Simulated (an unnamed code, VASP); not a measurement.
BaAlC3N3 in VASP and in the unnamed code

```
Ba Al C N
1.0
     0.00000    5.10817    5.10817
     5.10817    0.00000    5.10817
     5.10817    5.10817    0.00000
Ba Al C N
2 2 6 6
Direct
  0.25000 0.25000 0.25000
  0.75000 0.75000 0.75000
  0.00000 0.00000 0.00000
  0.50000 0.50000 0.50000
  0.80478 0.19522 0.19522
  0.19522 0.80478 0.19522
  0.19522 0.19522 0.80478
  0.19522 0.80478 0.80478
  0.80478 0.19522 0.80478
  0.80478 0.80478 0.19522
  0.68687 0.31313 0.31313
  0.31313 0.68687 0.31313
  0.31313 0.31313 0.68687
  0.31313 0.68687 0.68687
  0.68687 0.31313 0.68687
  0.68687 0.68687 0.31313
```

Alike in both runs: functional PBE; k mesh 4 × 4 × 4; occupations gaussian, width 0.1 eV; no spin polarisation.

The unnamed code relaxed the structure, and its values are those at the end. VASP's run is a single point on that final structure, the one shown.

```csv
,VASP,unnamed code
version,VASP 6.6.1,unnamed code
potentials or method,"VASP PAW PBE potentials, release 64 (Ba_sv, Al, C, N)","scalar-relativistic, plane waves, PAW"
plane-wave cutoff (eV),520,420
valence electrons in the cell,80,80
```

VASP gave:

```
gap on the k mesh at the Fermi level (eV) : none
pressure (GPa)                            : 0.6
rms of the force components (eV/Å)        : 0.114
```

Problem. Estimate the unnamed code's values.

Solution. gap on the k mesh at the Fermi level (eV): none; pressure (GPa): 0.3; rms of the force components (eV/Å): 0.016.

A gap of «none» marks a metal or a gap that the smearing closes. One of these differences is far larger than is usual between the two programs; its cause wasn't traced. The functional is the same, so the differences come from potentials, cutoffs and numerics.

Neither program's run includes spin-orbit coupling. Noted on VASP's run: the standard files for N, O and F lose accuracy on very short bonds.

How long it took:

|  | VASP | unnamed code |
| --- | --- | --- |
| wall time | not given | 15 s |
| run on | 1 core | 1 thread |
| processor | virtual AMD Turin | AMD EPYC 9R45 (Zen 5) |
| launch command | `mpirun -np 1 vasp_std > vasp.out` | `dft run input.yaml --threads 1 --pin off --max-ram 2560MiB --backend cpu --events-out ev --progress --plain --runs-dir out` |

Each run was timed once on a host shared with other jobs, which can slow it. The unnamed code's time covers its whole relaxation, of 5 steps. The unnamed code was a development build.
